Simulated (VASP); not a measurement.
Set up this calculation in VASP 6.6.1, as the native input.

```
Task                   : single point
Functional             : PBE
Dispersion             : D3(BJ)
Potentials or basis    : VASP PAW PBE potentials, release 64 (Al, As)
Cutoff                 : 400 eV
k mesh                 : 9 × 9 × 1
Occupations            : gaussian, width 0.05 eV
Spin                   : no spin polarisation
Dipole correction      : yes
Further INCAR settings : ALGO = Normal; EDIFF = 1e-06; NBANDS = 16; NELMDL = -8
```

The structure of AlAs lies in POSCAR:

```
AlAs
1.0
    4.0381638196      0.0000000000      0.0000000000
   -2.0190819098      3.4971524524      0.0000000000
    0.0000000000      0.0000000000     18.4172774201
Al As
2 2
Direct
    0.3333333333      0.6666666667      0.2692384220
    0.8888888889      0.4444444444      0.5096995178
    0.6666666667      0.3333333333      0.2443357885
    0.5555555556      0.7777777778      0.4847968843
```

This cell differs from its parent crystal: layers slid over each other.

These files were run (other wordings do the same):

INCAR

```
SYSTEM = AlAs
  ALGO = Normal
  DIPOL = 0.5 0.5 0.377
  EDIFF = 1E-6
  ENCUT = 400
  GGA = PE
  GGA_COMPAT = .False.
  IDIPOL = 3
  ISIF = 2
  ISMEAR = 0
  IVDW = 12
  LASPH = .True.
  LCHARG = .False.
  LDIPOL = .True.
  LREAL = .False.
  LWAVE = .False.
  NBANDS = 16
  NELM = 120
  NELMDL = -8
  PREC = Accurate
  SIGMA = 0.05
```

KPOINTS

```
k-points
0
Gamma
  9 9 1
  0 0 0
```

Potentials or basis: VASP PAW PBE potentials, release 64 (Al, As).

Command:

```sh
$ cat potpaw_PBE.64/Al/POTCAR potpaw_PBE.64/As/POTCAR > POTCAR
$ mpirun -np 1 vasp_std > vasp.out
```

It gave:

```yaml
Largest_force: 0.156 eV/Å
Band_gap_on_the_k_mesh: 0.92 eV (least direct gap 1.21 eV)
Dispersion_energy_per_atom: -0.172 eV
```

Caveat: the cell differs from its parent crystal (layers slid over each other).

Wall time 3.5 min on 1 thread of Intel Xeon 8481C (shared host), peak memory 0.32 GiB.
